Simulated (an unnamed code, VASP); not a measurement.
Cl: VASP beside the unnamed code

The input INCAR:

```
  PREC = Accurate
  ENCUT = 600
  EDIFF = 1E-6
  ISMEAR = 0
  SIGMA = 0.1
  LREAL = F
  LASPH = T
  NELM = 100
  ALGO = Normal
  ISIF = 3
  LWAVE = F
  LCHARG = F
  GGA = PE
  IBRION = 2
  NSW = 90
  EDIFFG = -0.04
```

KPOINTS

```
regular mesh
0
Gamma
  6 6 4
```

Contents of POSCAR:

```
Cl
1.0
    4.0372900900      0.0000000000      0.0000000000
   -2.0186450500      3.4963957800      0.0000000000
    0.0000000000      0.0000000000      4.6181674300
Cl
2
Direct
    0.0000000000      0.0000000000      0.8113027500
    0.0000000000      0.0000000000      0.1886972500
```

Input for the unnamed code:

```yaml
crystal:
  lattice:
    - [4.03729009, 0.0, 0.0]
    - [-2.01864505, 3.49639578, 0.0]
    - [0.0, 0.0, 4.61816743]
  atoms:
    - { symbol: Cl, position: [0.0, 0.0, 0.81130275] }
    - { symbol: Cl, position: [0.0, 0.0, 0.18869725] }
basis:
  ecutwfc: 420
kpoints:
  mp_grid: { grid: [6, 6, 4] }
hamiltonian:
  xc: pbe
scf:
  occupations: { method: gaussian, width: 0.1 }
  lower_state_search: "off"
output:
  forces: true
  stress: true
  eigenvalues: true
relax:
  adjacent_minimum: "off"
  f_tol: 0.04
  max_steps: 70
  cell: { stress_tol: 0.4 }
```

Alike in both runs: task relaxation of cell and atoms; functional PBE; k mesh 6 × 6 × 4; occupations gaussian, width 0.1 eV; no spin polarisation.

|  | VASP | unnamed code |
| --- | --- | --- |
| version | VASP 6.6.1 | unnamed code |
| potentials or method | VASP PAW PBE potentials, release 64 (Cl), cutoff 600 eV | scalar-relativistic, plane waves, PAW |
| valence electrons in the cell | 14 | 14 |

|  | VASP | unnamed code | unnamed code less VASP |
| --- | --- | --- | --- |
| gap on the k mesh at the Fermi level, each at its own relaxed structure (eV) | 1.98 | 1.86 | -0.122 |
| relaxed volume (Å³/atom) | 45.12 | 46.76 | +1.646 |
| relaxed length of the cell vector where the two differ most in proportion (Å) | 4.269 | 4.393 | +0.1242 |

Noted on VASP's run: the volume moved by over 15 %.

How long it took:

- unnamed code: 7.5 s of wall time on 1 thread of an Intel Xeon Platinum 8488C (Sapphire Rapids), started by `dft run input.yaml --threads 1 --pin off --max-ram 2048MiB --backend cpu --events-out ev --progress --plain --runs-dir out`.

Each time is that of a single run on a shared host, so it is rough. The unnamed code's time covers its whole relaxation, of 8 steps. The unnamed code was a development build. These times show the scale of the cost.
